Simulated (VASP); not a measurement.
# BP: single point with PBE-based global hybrid with 30 % exact exchange

The system is BP.

```xyz
2
Lattice="3.2089 0.0000 0.0000 1.6044 2.7789 0.0000 1.6044 0.9263 2.6200" Properties=species:S:1:pos:R:3 pbc="T T T"
B     0.0000    0.0000    0.0000
P     1.6044    0.9263    0.6550
```

```
Program             : VASP 6.6.1
Task                : single point
Functional          : PBE-based global hybrid with 30 % exact exchange
Potentials or basis : VASP PAW PBE potentials, release 64 (B, P)
Cutoff              : 420 eV
k mesh              : 4 × 4 × 4
Occupations         : methfessel-paxton, width 0.01 eV
Spin                : no spin polarisation
```

```json
{
  "Pressure": "-1.9 GPa",
  "Band gap on the k mesh": "3.20 eV (least direct gap 5.51 eV)"
}
```

Levels at points of the mesh, in eV from the valence-band top:
| k point | band 1 | band 2 | band 3 | band 4 | band 5 | band 6 | band 7 | band 8 | band 9 |
| --- | --- | --- | --- | --- | --- | --- | --- | --- | --- |
| (0.00, 0.00, 0.00) | -17.43 | 0.00 | 0.00 | 0.00 | 5.51 | 5.51 | 5.51 | 9.97 | 13.80 |
| (0.50, 0.00, 0.00) | -13.69 | -10.19 | -1.97 | -1.97 | 5.94 | 6.90 | 6.90 | 12.59 | 17.50 |
| (0.50, 0.50, 0.00) | -11.92 | -9.77 | -4.62 | -4.62 | 3.20 | 3.55 | 15.17 | 15.17 | 18.32 |

It took 63 s on 1 thread of Intel Xeon 8481C, on a shared host, peak memory 0.14 GiB.

Caveat: the k points lie up to 0.60 Å⁻¹ apart; the PAW data sets were made with another functional, which shifts forces and pressure a little. A k mesh can miss the band edges.
